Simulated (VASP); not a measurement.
Set up this calculation in VASP 6.6.1, as the native input.

| Property | Result |
| --- | --- |
| Task | single point |
| Functional | PBE |
| Potentials or basis | VASP PAW PBE potentials, release 64 (Ni) |
| Cutoff | 600 eV |
| k mesh | 14 × 14 × 14 |
| Occupations | fermi-dirac, width 0.1 eV |
| Spin | collinear spin |
| Starting moments | [0.02] μB |
| Dipole correction | no |
| Further INCAR settings | ALGO = Normal; EDIFF = 1e-06; NBANDS = 15 |

The structure of Ni lies in POSCAR:

```
Ni
1.0
    0.0000000000      1.6750000000      1.6750000000
    1.6750000000      0.0000000000      1.6750000000
    1.6750000000      1.6750000000      0.0000000000
Ni
1
Direct
    0.0000000000      0.0000000000      0.0000000000
```

These files were run (other wordings do the same):

INCAR

```
PREC     = Accurate       # precision mode
ENCUT    = 600            # plane-wave cutoff, eV
EDIFF    = 1E-6           # SCF threshold, eV
ISMEAR   = -1             # smearing method
SIGMA    = 0.1            # smearing width, eV
LREAL    = F              # projectors in reciprocal space
LASPH    = T              # aspherical terms in the spheres
NELM     = 200            # most SCF steps
ALGO     = Normal         # electronic algorithm
ISIF     = 2              # what is computed and relaxed
LWAVE    = F              # write WAVECAR
LCHARG   = F              # write CHGCAR
ISPIN    = 2              # spin polarisation
MAGMOM   = 0.02           # initial moments
LORBIT   = 11             # projections on sites
LMAXMIX  = 4              # l up to which the mixer works
GGA      = PE             # functional
NBANDS   = 15             # bands
GGA_COMPAT= F
```

KPOINTS

```
regular mesh
0
Gamma
  14 14 14
```

Potentials or basis: VASP PAW PBE potentials, release 64 (Ni).

Launch:

```console
$ cat potpaw_PBE.64/Ni/POTCAR > POTCAR
$ mpirun -np 1 vasp_std > vasp.out
```

It gave:

```
Pressure                                              : 40.4 GPa
Band gap on the k mesh                                : zero (filled and empty bands overlap)
Net moment                                            : 0.00 μB per cell
Valence electrons inside the program's atomic spheres : Ni 9.61
```

Caveat: the cell stands under pressure.

Wall time 56 s on 1 thread of Intel Xeon 8481C, with other jobs on the host, peak memory 0.15 GiB.
